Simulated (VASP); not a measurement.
A run of VASP 6.6.1:

The input POSCAR:

```
PtS2
1.0
    3.5380032266      0.0000000000      0.0000000000
   -1.7690016133      3.0640006729      0.0000000000
    0.0000000000      0.0000000000     29.6849614792
Pt S
1 2
Direct
    0.0000000000      0.0000000000      0.3031838194
    0.3333333333      0.6666666667      0.3449445073
    0.6666666667      0.3333333333      0.2614231315
```

INCAR.step1

```
SYSTEM = PtS2
  PREC = Accurate
  ENCUT = 520
  EDIFF = 1E-5
  ISMEAR = 0
  SIGMA = 0.01
  LREAL = .False.
  LASPH = .True.
  NELM = 60
  ALGO = Normal
  ISIF = 2
  LWAVE = .True.
  LCHARG = .False.
  LDIPOL = .True.
  IDIPOL = 3
  DIPOL = 0.5 0.5 0.303
  NBANDS = 18
  GGA = PE
```

File INCAR.step2:

```
SYSTEM = PtS2
  PREC = Accurate
  ENCUT = 520
  EDIFF = 1E-6
  ISMEAR = 0
  SIGMA = 0.01
  LREAL = .False.
  LASPH = .True.
  NELM = 60
  ALGO = Normal
  ISIF = 2
  LWAVE = .False.
  LCHARG = .False.
  LDIPOL = .True.
  IDIPOL = 3
  DIPOL = 0.5 0.5 0.303
  GGA = PE
  LHFCALC = .True.
  HFSCREEN = 0.2079
  PRECFOCK = Normal
  NBANDS = 18
  ISTART = 1
```

Contents of KPOINTS:

```
Automatic mesh
0
Gamma
  6 6 1
  0 0 0
```

Potentials or basis: VASP PAW PBE potentials, release 64 (Pt, S).

Run with:

```console
$ cat potpaw_PBE.64/Pt/POTCAR potpaw_PBE.64/S/POTCAR > POTCAR
$ cp INCAR.step1 INCAR
$ mpirun -np 1 vasp_std > vasp.out
$ cp INCAR.step2 INCAR
$ mpirun -np 1 vasp_std > vasp.out
```

Hardware: 1 thread of Intel Xeon 8259CL, on a shared host.

**Question.** Estimate the wall time of this run.

**Answer.** Run time: 28 min on 1 thread of Intel Xeon 8259CL, on a shared host, peak memory 0.6 GiB. Counts: k points 7.
